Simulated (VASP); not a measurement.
**ZnF2: single point with r2SCAN**

ZnF2:

```
Zn F
1.0
     0.00000    2.49265    2.49265
     2.49265    0.00000    2.49265
     2.49265    2.49265    0.00000
Zn F
1 2
Direct
  0.00000 0.00000 0.00000
  0.25000 0.25000 0.25000
  0.75000 0.75000 0.75000
```

```json
{
 "Program": "VASP 6.6.1",
 "Task": "single point",
 "Functional": "r2SCAN",
 "Potentials or basis": "VASP PAW PBE potentials, release 64 (Zn, F)",
 "Cutoff": "660 eV",
 "k mesh": "4 × 4 × 4",
 "Occupations": "gaussian, width 0.01 eV",
 "Spin": "no spin polarisation",
 "Dipole correction": "no",
 "Further INCAR settings": "ALGO = Normal; EDIFF = 1e-06; NBANDS = 20"
}
```

```
Pressure               : 0.3 GPa
Band gap on the k mesh : 4.26 eV, indirect (least direct gap 4.94 eV)
```

Levels at points of the mesh, in eV from the valence-band top:
```tsv
k point	band 11	band 12	band 13	band 14	band 15	band 16
(0.00, 0.00, 0.00)	-0.68	-0.68	-0.68	4.26	13.69	13.69
(0.50, 0.00, 0.00)	-2.45	-0.56	-0.56	8.60	10.85	16.09
(0.50, 0.50, 0.00)	-0.52	-0.12	-0.12	8.99	11.48	12.99
```

It took 89 s on 1 thread of Intel Xeon 8259CL, with other jobs on the host, peak memory 0.17 GiB.

Caveat: the k points lie up to 0.55 Å⁻¹ apart; the PAW data sets were made with another functional, which shifts forces and pressure a little. r2SCAN opens gaps a little over a GGA but as a rule still falls short of measured ones.
